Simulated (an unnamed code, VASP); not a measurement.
**Two plane-wave programs on GaPH2**

Contents of INCAR:

```
  PREC = Accurate
  ENCUT = 400
  EDIFF = 1E-6
  ISMEAR = 0
  SIGMA = 0.02
  LREAL = F
  LASPH = T
  NELM = 120
  ALGO = Normal
  ISIF = 2
  LWAVE = F
  LCHARG = F
  LDIPOL = T
  IDIPOL = 3
  DIPOL = 0.5 0.5 0.501
  GGA = PE
  IVDW = 12
  NBANDS = 18
  GGA_COMPAT = F
  NELMDL = -8
```

KPOINTS

```
Automatic mesh
0
Gamma
  9 9 1
```

File POSCAR:

```
GaPH2
1.0
    3.8000000000      0.0000000000      0.0000000000
   -1.9000000000      3.2908965344      0.0000000000
    0.0000000000      0.0000000000     32.0000000000
Ga P H
1 1 2
Direct
    0.3333333333      0.6666666667      0.5123449696
    0.6666666667      0.3333333333      0.4878896107
    0.3333333333      0.6666666667      0.5609921116
    0.6666666667      0.3333333333      0.4434608616
```

Input for the unnamed code:

```yaml
crystal:
  lattice:
    - [3.8, 0.0, 0.0]
    - [-1.9, 3.2908965344, 0.0]
    - [0.0, 0.0, 32.0]
  atoms:
    - { symbol: Ga, position: [0.3333333333, 0.6666666667, 0.5123449696] }
    - { symbol: P, position: [0.6666666667, 0.3333333333, 0.4878896107] }
    - { symbol: H, position: [0.3333333333, 0.6666666667, 0.5609921116] }
    - { symbol: H, position: [0.6666666667, 0.3333333333, 0.4434608616] }
  periodic: [true, true, false]
basis:
  ecutwfc: 420
kpoints:
  mp_grid: { grid: [9, 9, 1] }
hamiltonian:
  xc: pbe
  dispersion: d3bj
scf:
  occupations: { method: gaussian, width: 0.02 }
output:
  forces: true
  stress: true
  eigenvalues: true
```

Alike in both runs: task single point; functional PBE; dispersion D3(BJ); k mesh 9 × 9 × 1; occupations gaussian, width 0.02 eV; no spin polarisation.

```csv
,VASP,unnamed code
version,VASP 6.6.1,unnamed code
potentials or method,"VASP PAW PBE potentials, release 64 (Ga_d, P, H)","scalar-relativistic, plane waves, PAW"
plane-wave cutoff (eV),400,420
valence electrons in the cell,20,20
```

```csv
,VASP,unnamed code,unnamed code less VASP
gap on the k mesh at the Fermi level (eV),2.72,2.72,+0.007
least direct gap on the mesh (eV),2.72,2.72,+0.007
rms of the force components (eV/Å),0.112,0.101,-0.0104
```

Atom by atom the forces differ by 0.013 eV/Å (rms over components).

Time and hardware:

- unnamed code: 6.3 s of wall time on 1 thread of an Arm Neoverse V2, started by `dft run input.yaml --threads 1 --pin off --max-ram 3072MiB --backend cpu --events-out ev --progress --plain --runs-dir out`.

Each run was timed once on a host shared with other jobs, which can slow it. A run may also have computed things that aren't shown. The unnamed code was a development build.
